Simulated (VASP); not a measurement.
# AgB2Pd3 (a cell with a defect) in VASP: single point with LDA

Aim: the single point of AgB2Pd3 (a cell with a defect) with LDA.

All numbers are computed with VASP 6.6.1; they aren't measurements. Logs are shortened: lines on timing, memory, paths and dates and some standing lists are left out, and cuts for length are marked.

## 1. The cell of the first run

The cell holds a defect, 6 atoms: a = 4.878 Å, b = 5.350 Å, c = 3.258 Å, α = 90.01°, β = 89.98°, γ = 89.58°.

## 2. Single point, LDA

The input, POSCAR:

```
AgB2Pd3
1.0
    4.8784340000      0.0180230000      0.0006530000
    0.0196950000      5.3502760000     -0.0006710000
    0.0004330000     -0.0004070000      3.2584140000
Pd Ag B
3 1 2
Direct
    0.2534210000      0.3486590000      0.9837400000
    0.7439240000      0.6482120000      0.9619160000
    0.7430050000      0.1405720000      0.4759860000
    0.2409260000      0.8441320000      0.5240120000
    0.9983680000      0.9903590000      0.0020860000
    0.5238050000      0.5004100000      0.4810220000
```

The input, INCAR.step1:

```
SYSTEM = AgB2Pd3
PREC = Accurate
ENCUT = 520
EDIFF = 1E-7
ISMEAR = -1
SIGMA = 0.1
LREAL = .False.
LASPH = .True.
NELM = 100
ALGO = Fast
ISIF = 2
LWAVE = .False.
LCHARG = .True.
LMAXMIX = 4
NBANDS = 32
```

The input, KPOINTS.step1:

```
Automatic mesh
0
Gamma
  4 4 6
  0 0.5 0.5
```

The input, INCAR.step2:

```
SYSTEM = AgB2Pd3
PREC = Accurate
ENCUT = 520
EDIFF = 1E-7
ISMEAR = -5
SIGMA = 0.1
LREAL = .False.
LASPH = .True.
NELM = 100
ALGO = Fast
ISIF = 2
LWAVE = .False.
LCHARG = .False.
LMAXMIX = 4
LORBIT = 11
NEDOS = 2001
ICHARG = 11
```

The input, KPOINTS.step2:

```
Automatic mesh
0
Gamma
  6 6 9
  0 0 0
```

Potentials or basis: VASP PAW LDA potentials, release 64 (Pd, Ag, B).

Launch:

```bash
$ cat potpaw_LDA.64/Pd/POTCAR potpaw_LDA.64/Ag/POTCAR potpaw_LDA.64/B/POTCAR > POTCAR
$ cp INCAR.step1 INCAR
$ cp KPOINTS.step1 KPOINTS
$ mpirun -np 1 vasp_std > vasp.out
$ cp INCAR.step2 INCAR
$ cp KPOINTS.step2 KPOINTS
$ mpirun -np 1 vasp_std > vasp.out
```

OUTCAR:

```text
SYSTEM = AgB2Pd3
   PREC = Accurate
   ENCUT = 520
   EDIFF = 1E-7
   ISMEAR = -5
   LREAL = .False.
   LASPH = .True.
   NELM = 100
   ISIF = 2
   LORBIT = 11
   ICHARG = 11

 ion  position               nearest neighbor table
   1  0.253  0.349  0.984-   6 2.25   6 2.26   5 2.29   2 2.89   2 2.95   4 3.05   3 3.08   4 3.09
                             3 3.10   3 3.17   4 3.18   3 3.20   4 3.22
   2  0.744  0.648  0.962-   6 2.06   6 2.16   5 2.22   1 2.89   1 2.95   4 3.01   4 3.02   3 3.07
                             3 3.12   3 3.14   3 3.19   4 3.22   4 3.23
   3  0.743  0.141  0.476-   5 2.14   6 2.20   5 2.26   4 2.90   4 2.93   2 3.07   1 3.08   1 3.10
                             2 3.12   2 3.14   1 3.17   2 3.19   1 3.20
   4  0.241  0.844  0.524-   5 2.10   5 2.21   6 2.30   3 2.90   3 2.93   2 3.01   2 3.02   1 3.05
                             1 3.09   1 3.18   2 3.22   1 3.22   2 3.23
   5  0.998  0.990  0.002-   4 2.10   3 2.14   4 2.21   2 2.22   3 2.26   1 2.29
   6  0.524  0.500  0.481-   2 2.06   2 2.16   3 2.20   1 2.25   1 2.26   4 2.30

  LATTYP: Found a triclinic cell.
 ALAT       =     6.2637363376
 B/A-ratio  =     0.5202029394
 C/A-ratio  =     0.7788430216
 COS(alpha) =     0.0002662779
 COS(beta)  =     0.0064384045
 COS(gamma) =     0.5199895409

  Lattice vectors:

 A1 = (   0.0201280000,   5.3498690000,   3.2577430000)
 A2 = (   0.0004330000,  -0.0004070000,   3.2584140000)
 A3 = (   4.8784340000,   0.0180230000,   0.0006530000)

Analysis of symmetry for initial positions (statically):
=====================================================================
 Subroutine PRICEL returns:
 Original cell was already a primitive cell.

 Routine SETGRP: Setting up the symmetry group for a
 triclinic supercell.

 Subroutine GETGRP returns: Found  1 space group operations
 (whereof  1 operations were pure point group operations)
 out of a pool of  2 trial point group operations.

The static configuration has the point symmetry C_1 .

Analysis of symmetry for dynamics (positions and initial velocities):
=====================================================================
 Subroutine PRICEL returns:
 Original cell was already a primitive cell.

 Routine SETGRP: Setting up the symmetry group for a
 triclinic supercell.

 Subroutine GETGRP returns: Found  1 space group operations
 (whereof  1 operations were pure point group operations)
 out of a pool of  2 trial point group operations.

The dynamic configuration has the point symmetry C_1 .

 Subroutine INISYM returns: Found  1 space group operations
 (whereof  1 operations are pure point group operations),
 and found     1 'primitive' translations

----------------------------------------------------------------------------------------

                                     Primitive cell

  volume of cell :      85.0466

  direct lattice vectors                    reciprocal lattice vectors
     4.878434000  0.018023000  0.000653000     0.204986604 -0.000754583 -0.000027334
     0.019695000  5.350276000 -0.000671000    -0.000690523  0.186908790  0.000023438
     0.000433000 -0.000407000  3.258414000    -0.000041222  0.000038641  0.306897783

  length of vectors
     4.878467336  5.350312292  3.258414054     0.204987995  0.186910067  0.306897788

  position of ions in fractional coordinates (direct lattice)
     0.253421000  0.348659000  0.983740000
     0.743924000  0.648212000  0.961916000
     0.743005000  0.140572000  0.475986000
     0.240926000  0.844132000  0.524012000
     0.998368000  0.990359000  0.002086000
     0.523805000  0.500410000  0.481022000

  ion indices of the primitive-cell ions
   primitive index   ion index
                 1           1
                 2           2
                 3           3
                 4           4
                 5           5
                 6           6

----------------------------------------------------------------------------------------

 KPOINTS: Automatic mesh

Automatic generation of k-mesh.
 Grid dimensions read from file:
 generate k-points for:    6    6    9

 Generating k-lattice:

  Cartesian coordinates                     Fractional coordinates (reciprocal lattice)
     0.034164434 -0.000125764 -0.000004556     0.166666667 -0.000000000 -0.000000000
    -0.000115087  0.031151465  0.000003906     0.000000000  0.166666667 -0.000000000
    -0.000004580  0.000004293  0.034099754     0.000000000  0.000000000  0.111111111

  Length of vectors
     0.034164666  0.031151678  0.034099754

  Shift w.r.t. Gamma in fractional coordinates (k-lattice)
     0.000000000  0.000000000  0.000000000

 TETIRR: Found    972 inequivalent tetrahedra from     1944

 Subroutine IBZKPT returns following result:
 ===========================================

 Found    164 irreducible k-points:

 Following reciprocal coordinates:
            Coordinates               Weight
  0.000000  0.000000  0.000000      1.000000
  0.166667  0.000000 -0.000000      2.000000
  0.333333  0.000000  0.000000      2.000000
  0.500000  0.000000  0.000000      1.000000
 -0.000000  0.166667  0.000000      2.000000
  0.166667  0.166667 -0.000000      2.000000
[... 16 lines left out ...]
  0.333333  0.000000  0.111111      2.000000
  0.500000  0.000000  0.111111      2.000000
 [... further k-points ...]
   k-points           NKPTS =    164   k-points in BZ     NKDIM =    164   number of bands    NBANDS=     28
   number of dos      NEDOS =   2001   number of ions     NIONS =      6
   total plane-waves  NPLWV =  34560
   dimension x,y,z NGX =    36 NGY =   40 NGZ =   24
   dimension x,y,z NGXF=    72 NGYF=   80 NGZF=   48
   ions per type =               3   1   2
   NGX,Y,Z   is equivalent  to a cutoff of  12.27, 12.43, 12.24 a.u.
   NGXF,Y,Z  is equivalent  to a cutoff of  24.54, 24.86, 24.49 a.u.
 SYSTEM =  AgB2Pd3
   PREC   = accura    normal or accurate (medium, high low for compatibility)
   ISTART =      0    job   : 0-new  1-cont  2-samecut
   ICHARG =     11    charge: 1-file 2-atom 10-const
   ISPIN  =      1    spin polarized calculation?
   LNONCOLLINEAR =      F non collinear calculations
   LSORBIT =      F    spin-orbit coupling
   LASPH  =      T    aspherical Exc in radial PAW
   ENCUT  =  520.0 eV  38.22 Ry    6.18 a.u.   9.07  9.95  6.06*2*pi/ulx,y,z
   NELM   =    100;   NELMIN=  2; NELMDL=  0     # of ELM steps
   EDIFF  = 0.1E-06   stopping-criterion for ELM
   LREAL  =      F    real-space projection
   EDIFFG = 0.1E-05   stopping-criterion for IOM
   NSW    =      0    number of steps for IOM
   IBRION =     -1    ionic relax: 0-MD 1-quasi-New 2-CG
   NFREE  =      0    steps in history (QN), initial steepest desc. (CG)
   ISIF   =      2    stress and relaxation
   ISYM   =      2    0-nonsym 1-usesym 2-fastsym
   POTIM  = 0.5000    time-step for ionic-motion
   TEBEG  =    0.0;   TEEND  =   0.0 temperature during run
   PSTRESS=    0.0 pullay stress
   NELECT =      47.0000    total number of electrons
   NUPDOWN=      -1.0000    fix difference up-down
   EMIN   =  10.00;   EMAX   =-10.00  energy-range for DOS
   EFERMI =   0.00;   METHOD = LEGACY
   ISMEAR =    -5;   SIGMA  =   0.10  broadening in eV -4-tet -1-fermi 0-gaus
   EFERMI_NEDOS =   21; number of points for ismear=-14 and -15
   IALGO  =     68    algorithm
   IMIX   =      4    mixing-type and parameters
     AMIX     =   0.40;   BMIX     =  1.00
     AMIX_MAG =   1.60;   BMIX_MAG =  1.00
  volume/ion in A,a.u.               =      14.17        95.65
  Fermi-wavevector in a.u.,A,eV,Ry     =   1.343451  2.538754 24.556615  1.804860
  Thomas-Fermi vector in A             =   2.471524
   LORBIT       =     11    0 simple, 1 ext, 2 COOP (PROOUT), +10 PAW based schemes
   GGA     = CA    functional components
   LHFCALC =     F    Hartree Fock is set to
   AEXX    =    0.0000 exact exchange contribution
   IVDW    =     0    specifies the selected vdW correction
   LEPSILON=     F    determine dielectric tensor
   LRPA    =     F    only Hartree local field effects (RPA)
 non-spin polarized calculation
 RMM-DIIS sequential band-by-band and
 Fermi weights with tetrahedron method with Bloechl corrections
  energy-cutoff  :      520.00
  volume of cell :       85.05
 maximum number of plane-waves:      2316

 number of electron      47.0000000 magnetization

 Free energy of the ion-electron system (eV)
  ---------------------------------------------------
  ext. energy  EPLUGINS =         0.00000000
  ---------------------------------------------------
  free energy    TOTEN  =       -37.59309478 eV

  energy without entropy =      -37.59309478  energy(sigma->0) =      -37.59309478

 E-fermi :   7.7410     XC(G=0): -12.3104

 val. band max:        7.9693070607   @ k =   0.0000   0.5000   0.3333
 cond. band min:       7.6636603198   @ k =  -0.1667   0.0000   0.1111
 fundamental gap:     -0.3056467409
 Fermi energy:         7.7409962479

 k-point     1 :       0.0000    0.0000    0.0000
  band No.  band energies     occupation
      1      -2.3733      2.00000
      2      -0.1027      2.00000
      3       1.2068      2.00000
      4       1.4196      2.00000
      5       1.5164      2.00000
      6       1.9493      2.00000
[... 20 lines left out ...]
     27      10.0643      0.00000
     28      10.8594      0.00000

 k-point     2 :       0.1667    0.0000   -0.0000
  band No.  band energies     occupation
      1      -2.2365      2.00000
      2      -0.2800      2.00000
      3       1.1839      2.00000
      4       1.4129      2.00000
      5       1.5000      2.00000
      6       2.0836      2.00000
[... 674 lines left out ...]
 k-point    24 :       0.5000    0.0000    0.1111
  band No.  band energies     occupation
      1      -1.3082      2.00000
      2      -1.1106      2.00000
      3       1.2025      2.00000
      4       1.5081      2.00000
      5       1.6901      2.00000
      6       2.1937      2.00000
[... 20 lines left out ...]
     27      10.9976      0.00000
     28      11.6044      0.00000

 [... further k-points ...]
[... 5 lines left out ...]
  --------------------------------------------------------------------------------------
  -------------------------------------------------------------------------------------
  Total       -9.9795527    -10.1093320     -9.1966192     -1.9495407      0.3347106     -0.3541389
  in kB     -188.0029637   -190.4478522   -173.2534232    -36.7270392      6.3055520     -6.6715578
  external PRESSURE =    -183.9014130 kB  Pullay stress =       0.0000000 kB

 VOLUME and BASIS-vectors are now :
 -----------------------------------------------------------------------------
  energy-cutoff  :      520.00
  volume of cell :       85.05
      direct lattice vectors                 reciprocal lattice vectors
     4.878434000  0.018023000  0.000653000     0.204986604 -0.000754583 -0.000027334
     0.019695000  5.350276000 -0.000671000    -0.000690523  0.186908790  0.000023438
     0.000433000 -0.000407000  3.258414000    -0.000041222  0.000038641  0.306897783

 POSITION                                       TOTAL-FORCE (eV/Angst)
 -----------------------------------------------------------------------------------
      1.24359      1.86959      3.20536         0.575716     -0.259338      0.070557
      3.64237      3.48113      3.13437        -0.206288      0.274913      0.557353
      3.62768      0.76530      1.55135         0.746766      0.140115      0.216052
      1.19219      4.52047      1.70704         0.447301     -0.378727     -0.528201
      4.88998      5.31669      0.00678        -1.261509      1.212163      0.073536
      2.56541      2.68658      1.56738        -0.301986     -0.989126     -0.389298
 -----------------------------------------------------------------------------------
    total drift:                                0.010866      0.000702      0.000430

  FREE ENERGIE OF THE ION-ELECTRON SYSTEM (eV)
  ---------------------------------------------------
  free  energy   TOTEN  =       -37.5930947803 eV

  energy  without entropy=      -37.5930947803  energy(sigma->0) =      -37.59309478

 total charge

# of ion       s       p       d       tot
------------------------------------------
    1        0.416   0.449   8.502   9.368
    2        0.472   0.536   8.536   9.544
    3        0.436   0.486   8.521   9.443
    4        0.445   0.446   9.075   9.967
    5        0.715   0.969   0.000   1.684
    6        0.714   0.973   0.000   1.687
--------------------------------------------------
tot          3.198   3.860  34.635  41.693
```

Wall time 3.3 min (1 thread of AMD EPYC 9R45 (Zen 5), shared host); peak memory 0.41 GiB.

Results:

| Quantity | Value |
| --- | --- |
| Valence electrons inside the program's atomic spheres | Pd 9.37, 9.54, 9.44; Ag 9.97; B 1.68, 1.69 |

Caveat: tetrahedron occupations give inexact forces and stress in metals.
